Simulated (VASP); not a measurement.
Ba2HRhO6, 10 atoms in the cell. It takes space group Fm-3m (No. 225, cubic). Conventional cell: a = 8.099 Å, b = 8.099 Å, c = 8.099 Å, α = 90.00°, β = 90.00°, γ = 90.00°. Within 3.8 Å of Ba (site symmetry -43m) lie 12 O at 2.87 Å and 4 Rh at 3.51 Å and 4 H at 3.51 Å. Within 2.8 Å of Rh (site symmetry m-3m) lie 6 O at 2.13 Å. Within 2.6 Å of O (site symmetry 4mm) lie 1 H at 1.92 Å and 1 Rh at 2.13 Å. H (site symmetry m-3m) has 6 O at 1.92 Å within 2.6 Å. 

```yaml
Program: VASP 6.6.1
Task: single point
Functional: LDA
Potentials_or_basis: VASP PAW LDA potentials, release 64 (Ba_sv, Rh_sv_GW, O, H)
Cutoff: 520 eV
k_mesh: 7 × 7 × 7
Occupations: fermi-dirac, width 0.1 eV
Spin: no spin polarisation
Dipole_correction: no
k_mesh_for_the_DOS: 11 × 11 × 11
Occupations_for_the_DOS: tetrahedron
Further_INCAR_settings: ALGO = Normal; EDIFF = 1e-06; NBANDS = 48
```

Potentials or basis: VASP PAW LDA potentials, release 64 (Ba_sv, Rh_sv_GW, O, H).

Run with:

```bash
$ cat potpaw_LDA.64/Ba_sv/POTCAR potpaw_LDA.64/Rh_sv_GW/POTCAR potpaw_LDA.64/O/POTCAR potpaw_LDA.64/H/POTCAR > POTCAR
$ cp INCAR.step1 INCAR
$ cp KPOINTS.step1 KPOINTS
$ mpirun -np 1 vasp_std > vasp.out
$ cp INCAR.step2 INCAR
$ cp KPOINTS.step2 KPOINTS
$ mpirun -np 1 vasp_std > vasp.out
```

Hardware: 1 thread of AMD EPYC 7R13 Processor (Zen 3) (shared host).

Estimate the wall time of this run.

It took 13 min on 1 thread of AMD EPYC 7R13 Processor (Zen 3) (shared host), peak memory 0.46 GiB. Counts: k points 56.
